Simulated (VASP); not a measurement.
# WSe2 in VASP: further runs

Aim: see how the results for WSe2 move with the level of theory and the settings. Levels: LDA, r2SCAN, PBE. Tasks: single point.

All numbers are computed with VASP 6.6.1; they aren't measurements. Logs are shortened: lines on timing, memory, paths and dates and some standing lists are left out, and cuts for length are marked.

### Step 1. The cell of the first run

The typed cell holds 6 atoms: a = 3.250 Å, b = 3.250 Å, c = 12.826 Å, α = 90.00°, β = 90.00°, γ = 120.00°.

### Step 2. Single point, LDA

File INCAR:

```
SYSTEM = WSe2
PREC = Accurate ; ENCUT = 500
EDIFF = 1E-6 ; ISMEAR = -1
SIGMA = 0.01 ; LREAL = .FALSE.
LASPH = .TRUE. ; NELM = 120
ALGO = Normal ; ISIF = 2
LWAVE = .FALSE. ; LCHARG = .TRUE.
GGA = CA ; LELF = .TRUE.
LVHAR = .TRUE. ; NBANDS = 35
GGA_COMPAT = .FALSE.
```

File KPOINTS:

```
Automatic mesh
0
Gamma
  3 3 1
  0.25 0.25 0.25
```

File POSCAR:

```
WSe2
1.0
    3.2499273810      0.0000000287      0.0000000000
   -1.6249637154      2.8145196581      0.0000000000
    0.0000000000      0.0000000000     12.8261208300
W Se
2 4
Direct
    0.6659679265      0.3340320735      0.7500000000
    0.3340320735      0.6659679265      0.2500000000
    0.3338371764      0.6659531388      0.8825710130
    0.6659531388      0.3338371764      0.3825710130
    0.3340468612      0.6661628236      0.6174289870
    0.6661628236      0.3340468612      0.1174289870
```

Potentials or basis: VASP PAW LDA potentials, release 64 (W_sv, Se).

Started as:

```bash
$ cat potpaw_LDA.64/W_sv/POTCAR potpaw_LDA.64/Se/POTCAR > POTCAR
$ mpirun -np 1 vasp_std > vasp.out
```

OUTCAR:

```text
SYSTEM = WSe2
   PREC = Accurate
   ENCUT = 500
   EDIFF = 1E-6
   ISMEAR = -1
   LREAL = .FALSE.
   LASPH = .TRUE.
   NELM = 120
   ISIF = 2
   GGA = CA

 ion  position               nearest neighbor table
   1  0.666  0.334  0.750-   3 2.53   5 2.53   3 2.53   5 2.53   5 2.54   3 2.54
   2  0.334  0.666  0.250-   6 2.53   4 2.53   6 2.53   4 2.53   4 2.54   6 2.54
   3  0.334  0.666  0.883-   1 2.53   1 2.53   1 2.54
   4  0.666  0.334  0.383-   2 2.53   2 2.53   2 2.54
   5  0.334  0.666  0.617-   1 2.53   1 2.53   1 2.54
   6  0.666  0.334  0.117-   2 2.53   2 2.53   2 2.54

  LATTYP: Found a hexagonal cell.
 ALAT       =     3.2499273810
 C/A-ratio  =     3.9465869007

  Lattice vectors:

 A1 = (   3.2499273810,   0.0000000287,   0.0000000000)
 A2 = (  -1.6249637154,   2.8145196581,   0.0000000000)
 A3 = (   0.0000000000,   0.0000000000,  12.8261208300)

Analysis of symmetry for initial positions (statically):
=====================================================================
 Subroutine PRICEL returns:
 Original cell was already a primitive cell.

 Routine SETGRP: Setting up the symmetry group for a
 hexagonal supercell.

 Subroutine GETGRP returns: Found  4 space group operations
 (whereof  2 operations were pure point group operations)
 out of a pool of 24 trial point group operations.

The static configuration has the point symmetry S_2 .
 The point group associated with its full space group is C_2h.

Analysis of symmetry for dynamics (positions and initial velocities):
=====================================================================
 Subroutine PRICEL returns:
 Original cell was already a primitive cell.

 Routine SETGRP: Setting up the symmetry group for a
 hexagonal supercell.

 Subroutine GETGRP returns: Found  4 space group operations
 (whereof  2 operations were pure point group operations)
 out of a pool of 24 trial point group operations.

The dynamic configuration has the point symmetry S_2 .
 The point group associated with its full space group is C_2h.

 Subroutine INISYM returns: Found  4 space group operations
 (whereof  2 operations are pure point group operations),
 and found     1 'primitive' translations

----------------------------------------------------------------------------------------

                                     Primitive cell

  volume of cell :     117.3203

  direct lattice vectors                    reciprocal lattice vectors
     3.249927381  0.000000029  0.000000000     0.307699181  0.177650209  0.000000000
    -1.624963715  2.814519658  0.000000000    -0.000000003  0.355300412  0.000000000
     0.000000000  0.000000000 12.826120830     0.000000000  0.000000000  0.077965896

  length of vectors
     3.249927381  3.249927381 12.826120830     0.355300412  0.355300412  0.077965896

  position of ions in fractional coordinates (direct lattice)
     0.665967927  0.334032073  0.750000000
     0.334032073  0.665967927  0.250000000
     0.333837176  0.665953139  0.882571013
     0.665953139  0.333837176  0.382571013
     0.334046861  0.666162824  0.617428987
     0.666162824  0.334046861  0.117428987

  ion indices of the primitive-cell ions
   primitive index   ion index
                 1           1
                 2           2
                 3           3
                 4           4
                 5           5
                 6           6

----------------------------------------------------------------------------------------

 KPOINTS: Automatic mesh

Automatic generation of k-mesh.
 Grid dimensions read from file:
 generate k-points for:    3    3    1

 Generating k-lattice:

  Cartesian coordinates                     Fractional coordinates (reciprocal lattice)
     0.102566394  0.059216736  0.000000000     0.333333333  0.000000000  0.000000000
    -0.000000001  0.118433471  0.000000000     0.000000000  0.333333333  0.000000000
     0.000000000  0.000000000  0.077965896     0.000000000  0.000000000  1.000000000

  Length of vectors
     0.118433471  0.118433471  0.077965896

  Shift w.r.t. Gamma in fractional coordinates (k-lattice)
     0.250000000  0.250000000  0.250000000

 Subroutine IBZKPT returns following result:
 ===========================================

 Found     30 irreducible k-points:

 Following reciprocal coordinates:
            Coordinates               Weight
  0.083333  0.083333  0.250000      2.000000
 -0.083333  0.166667  0.250000      4.000000
 -0.166667  0.083333  0.250000      4.000000
 -0.083333 -0.083333  0.250000      2.000000
  0.416667  0.083333  0.250000      4.000000
 -0.083333  0.500000  0.250000      4.000000
[... 16 lines left out ...]
 -0.166667 -0.250000  0.250000      4.000000
  0.250000 -0.416667  0.250000      4.000000
 [... further k-points ...]
   k-points           NKPTS =     30   k-points in BZ     NKDIM =     30   number of bands    NBANDS=     35
   number of dos      NEDOS =    301   number of ions     NIONS =      6
   total plane-waves  NPLWV =  55296
   dimension x,y,z NGX =    24 NGY =   24 NGZ =   96
   dimension x,y,z NGXF=    48 NGYF=   48 NGZF=  192
   ions per type =               2   4
   NGX,Y,Z   is equivalent  to a cutoff of  12.28, 12.28, 12.44 a.u.
   NGXF,Y,Z  is equivalent  to a cutoff of  24.55, 24.55, 24.89 a.u.
 SYSTEM =  WSe2
   PREC   = accura    normal or accurate (medium, high low for compatibility)
   ISTART =      0    job   : 0-new  1-cont  2-samecut
   ICHARG =      2    charge: 1-file 2-atom 10-const
   ISPIN  =      1    spin polarized calculation?
   LNONCOLLINEAR =      F non collinear calculations
   LSORBIT =      F    spin-orbit coupling
   LASPH  =      T    aspherical Exc in radial PAW
   ENCUT  =  500.0 eV  36.75 Ry    6.06 a.u.   5.93  5.93 23.38*2*pi/ulx,y,z
   NELM   =    120;   NELMIN=  2; NELMDL= -5     # of ELM steps
   EDIFF  = 0.1E-05   stopping-criterion for ELM
   LREAL  =      F    real-space projection
   EDIFFG = 0.1E-04   stopping-criterion for IOM
   NSW    =      0    number of steps for IOM
   IBRION =     -1    ionic relax: 0-MD 1-quasi-New 2-CG
   NFREE  =      0    steps in history (QN), initial steepest desc. (CG)
   ISIF   =      2    stress and relaxation
   ISYM   =      2    0-nonsym 1-usesym 2-fastsym
   POTIM  = 0.5000    time-step for ionic-motion
   TEBEG  =    0.0;   TEEND  =   0.0 temperature during run
   PSTRESS=    0.0 pullay stress
   NELECT =      52.0000    total number of electrons
   NUPDOWN=      -1.0000    fix difference up-down
   EMIN   =  10.00;   EMAX   =-10.00  energy-range for DOS
   EFERMI =   0.00;   METHOD = LEGACY
   ISMEAR =    -1;   SIGMA  =   0.01  broadening in eV -4-tet -1-fermi 0-gaus
   EFERMI_NEDOS =   21; number of points for ismear=-14 and -15
   IALGO  =     38    algorithm
   IMIX   =      4    mixing-type and parameters
     AMIX     =   0.40;   BMIX     =  1.00
     AMIX_MAG =   1.60;   BMIX_MAG =  1.00
  volume/ion in A,a.u.               =      19.55       131.95
  Fermi-wavevector in a.u.,A,eV,Ry     =   1.248202  2.358760 21.197987  1.558008
  Thomas-Fermi vector in A             =   2.382299
   LORBIT       =      0    0 simple, 1 ext, 2 COOP (PROOUT), +10 PAW based schemes
   GGA     = CA    functional components
   LHFCALC =     F    Hartree Fock is set to
   AEXX    =    0.0000 exact exchange contribution
   IVDW    =     0    specifies the selected vdW correction
   LEPSILON=     F    determine dielectric tensor
   LRPA    =     F    only Hartree local field effects (RPA)
 non-spin polarized calculation
  energy-cutoff  :      500.00
  volume of cell :      117.32
 maximum number of plane-waves:      2991
   NGX = 11   NGY = 11   NGZ = 47

 number of electron      51.9999997 magnetization

 Free energy of the ion-electron system (eV)
  ---------------------------------------------------
  ext. energy  EPLUGINS =         0.00000000
  ---------------------------------------------------
  free energy    TOTEN  =       -48.49419342 eV

  energy without entropy =      -48.49419342  energy(sigma->0) =      -48.49419342

 E-fermi :   6.4537     XC(G=0): -11.2253

 val. band max:        6.0756881357   @ k =  -0.0833  -0.0833   0.2500
 cond. band min:       7.6823033387   @ k =   0.1667   0.2500   0.2500
 fundamental gap:      1.6066152030
 Fermi energy:         6.4536568729

 k-point     1 :       0.0833    0.0833    0.2500
  band No.  band energies     occupation
      1     -67.2447      2.00000
      2     -67.2447      2.00000
      3     -31.7521      2.00000
      4     -31.7520      2.00000
      5     -31.6525      2.00000
      6     -31.6525      2.00000
[... 27 lines left out ...]
     34       9.9902      0.00000
     35      12.7758      0.00000

 k-point     2 :      -0.0833    0.1667    0.2500
  band No.  band energies     occupation
      1     -67.2447      2.00000
      2     -67.2447      2.00000
      3     -31.7520      2.00000
      4     -31.7520      2.00000
      5     -31.6541      2.00000
      6     -31.6541      2.00000
[... 27 lines left out ...]
     34       9.9561      0.00000
     35      12.7714      0.00000

 k-point     3 :      -0.1667    0.0833    0.2500
  band No.  band energies     occupation
      1     -67.2447      2.00000
      2     -67.2447      2.00000
      3     -31.7520      2.00000
      4     -31.7520      2.00000
      5     -31.6541      2.00000
      6     -31.6541      2.00000
[... 27 lines left out ...]
     34       9.9560      0.00000
     35      12.7716      0.00000

 k-point     4 :      -0.0833   -0.0833    0.2500
  band No.  band energies     occupation
      1     -67.2447      2.00000
      2     -67.2447      2.00000
      3     -31.7521      2.00000
      4     -31.7520      2.00000
      5     -31.6525      2.00000
      6     -31.6525      2.00000
[... 27 lines left out ...]
     34       9.9901      0.00000
     35      12.7756      0.00000

 k-point     5 :       0.4167    0.0833    0.2500
  band No.  band energies     occupation
      1     -67.2345      2.00000
      2     -67.2345      2.00000
      3     -31.8582      2.00000
      4     -31.8582      2.00000
      5     -31.7102      2.00000
      6     -31.7102      2.00000
[... 638 lines left out ...]
 k-point    22 :      -0.4167    0.1667    0.2500
  band No.  band energies     occupation
      1     -67.2365      2.00000
      2     -67.2365      2.00000
      3     -31.8034      2.00000
      4     -31.8034      2.00000
      5     -31.7184      2.00000
      6     -31.7183      2.00000
[... 27 lines left out ...]
     34      11.2149      0.00000
     35      12.4829      0.00000

 k-point    23 :      -0.1667   -0.2500    0.2500
  band No.  band energies     occupation
      1     -67.2365      2.00000
      2     -67.2365      2.00000
      3     -31.8020      2.00000
      4     -31.8020      2.00000
      5     -31.7185      2.00000
      6     -31.7184      2.00000
[... 27 lines left out ...]
     34      11.1730      0.00000
     35      12.4940      0.00000

 k-point    24 :       0.2500   -0.4167    0.2500
  band No.  band energies     occupation
      1     -67.2365      2.00000
      2     -67.2365      2.00000
      3     -31.8041      2.00000
      4     -31.8041      2.00000
      5     -31.7183      2.00000
      6     -31.7183      2.00000
[... 27 lines left out ...]
     34      11.2139      0.00000
     35      12.4821      0.00000

 [... further k-points ...]

------------------------ aborting loop because EDIFF is reached ----------------------------------------

  FORCE on cell =-STRESS in cart. coord.  units (eV):
  Direction    XX          YY          ZZ          XY          YZ          ZX
  --------------------------------------------------------------------------------------
  -------------------------------------------------------------------------------------
  Total       -1.1677752     -1.2653080     -2.7024931     -0.0844659      0.0152042      0.0087781
  in kB      -15.9476448    -17.2795948    -36.9064192     -1.1535025      0.2076346      0.1198777
  external PRESSURE =     -23.3778863 kB  Pullay stress =       0.0000000 kB

 VOLUME and BASIS-vectors are now :
 -----------------------------------------------------------------------------
  energy-cutoff  :      500.00
  volume of cell :      117.32
      direct lattice vectors                 reciprocal lattice vectors
     3.249927381  0.000000029  0.000000000     0.307699181  0.177650209  0.000000000
    -1.624963715  2.814519658  0.000000000    -0.000000003  0.355300412  0.000000000
     0.000000000  0.000000000 12.826120830     0.000000000  0.000000000  0.077965896

 POSITION                                       TOTAL-FORCE (eV/Angst)
 -----------------------------------------------------------------------------------
      1.62156      0.94014      9.61959         0.109972     -0.063492      0.000000
      0.00341      1.87438      3.20653        -0.109972      0.063492      0.000000
      0.00280      1.87434     11.31996        -0.053520      0.034116     -0.370075
      1.62183      0.93959      4.90690         0.056305     -0.029291     -0.370075
      0.00314      1.87493      7.91922        -0.056305      0.029291      0.370075
      1.62217      0.94018      1.50616         0.053520     -0.034116      0.370075
 -----------------------------------------------------------------------------------
    total drift:                                0.000000     -0.000000      0.000000

  FREE ENERGIE OF THE ION-ELECTRON SYSTEM (eV)
  ---------------------------------------------------
  free  energy   TOTEN  =       -48.4941934163 eV

  energy  without entropy=      -48.4941934163  energy(sigma->0) =      -48.49419342
```

Wall time 2.6 min (1 thread of Intel Xeon 8259CL, shared host); peak memory 0.24 GiB.

What came out:

```
Free energy            : -48.4942 eV
Pressure               : -2.3 GPa
Largest force          : 0.375 eV/Å
Band gap on the k mesh : 1.61 eV (least direct gap 2.01 eV)
```

Forces in eV/Å, atoms in the order of the input:
```
W    0.110 -0.063  0.000
W   -0.110  0.063  0.000
Se  -0.054  0.034 -0.370
Se   0.056 -0.029 -0.370
Se  -0.056  0.029  0.370
Se   0.054 -0.034  0.370
```

Stress tensor (GPa, compression positive):
```
-1.59 -0.12  0.01
-0.12 -1.73  0.02
 0.01  0.02 -3.69
```

Caveat: spin-orbit coupling is left out, which moves the levels of the heavy elements; a shifted mesh leaves out Γ, where band edges can lie. A k mesh can miss the band edges.

[end of part 1 of 2]
